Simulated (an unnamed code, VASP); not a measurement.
HfO2: VASP beside the unnamed code

Contents of INCAR:

```
SYSTEM = HfO2
PREC = Accurate ; ENCUT = 520
EDIFF = 1E-7 ; ISMEAR = 0
SIGMA = 0.05 ; LREAL = .False.
LASPH = .True. ; NELM = 60
ALGO = Normal ; ISIF = 2
LWAVE = .False. ; LCHARG = .False.
GGA = PE ; NBANDS = 31
```

Contents of KPOINTS:

```
Automatic mesh
0
Gamma
  6 6 4
  0 0 0
```

The input POSCAR:

```
HfO2
1.0
    3.6043048131      0.0000000000      0.0000000000
    0.0000000000      3.6043048131      0.0000000000
    0.0000000000      0.0000000000      5.2639671549
Hf O
2 4
Direct
    0.5000000000      0.4375746471      0.5000000000
    0.0000000000      0.0000000000      0.0000000000
    0.0000000000      0.5000000000      0.6932521152
    0.5000000000      0.0000000000      0.8067478848
    0.5000000000      0.0000000000      0.3067478848
    0.0000000000      0.5000000000      0.1932521152
```

Input for the unnamed code:

```yaml
crystal:
  lattice:
    - [3.6043048131, 0.0, 0.0]
    - [0.0, 3.6043048131, 0.0]
    - [0.0, 0.0, 5.2639671549]
  atoms:
    - { symbol: Hf, position: [0.5, 0.4375746471, 0.5] }
    - { symbol: Hf, position: [0.0, 0.0, 0.0] }
    - { symbol: O, position: [0.0, 0.5, 0.6932521152] }
    - { symbol: O, position: [0.5, 0.0, 0.8067478848] }
    - { symbol: O, position: [0.5, 0.0, 0.3067478848] }
    - { symbol: O, position: [0.0, 0.5, 0.1932521152] }
basis:
  ecutwfc: 420
kpoints:
  mp_grid: { grid: [6, 6, 4] }
hamiltonian:
  xc: pbe
scf:
  occupations: { method: gaussian, width: 0.05 }
output:
  forces: true
  stress: true
  eigenvalues: true
```

Alike in both runs: task single point; functional PBE; k mesh 6 × 6 × 4; occupations gaussian, width 0.05 eV; no spin polarisation.

```csv
,VASP,unnamed code
version,VASP 6.6.1,unnamed code
potentials or method,"VASP PAW PBE potentials, release 64 (Hf_pv, O)","scalar-relativistic, plane waves, PAW"
plane-wave cutoff (eV),520,420
valence electrons in the cell,44,76
```

|  | VASP | unnamed code | unnamed code less VASP |
| --- | --- | --- | --- |
| gap on the k mesh at the Fermi level (eV) | 4.69 | 4.71 | +0.022 |
| least direct gap on the mesh (eV) | 4.72 | 4.73 | +0.018 |
| pressure (GPa) | 0.3 | 3.3 | +3.04 |
| traceless stress, the component that is largest in VASP (GPa) | 7.62 | 7.64 | +0.020 |
| rms of the force components (eV/Å) | 0.989 | 1.000 | +0.0113 |

Atom by atom the forces differ by 0.027 eV/Å (rms over components). VASP's potentials hold 44 valence electrons a cell and the unnamed code's 76, so a difference there can come from the potentials and not from the codes.

Neither program's run includes spin-orbit coupling.

Cost of the runs:

- unnamed code: 5.3 s of wall time on 2 threads of an Intel Xeon Platinum 8488C (Sapphire Rapids), started by `dft run input.yaml --threads 2 --pin off --max-ram 5120MiB --backend cpu --events-out ev --progress --plain --runs-dir out`.

Each time is that of a single run on a shared host, so it is rough. A run may also have computed things that aren't shown. The unnamed code was a development build. These times show the scale of the cost.
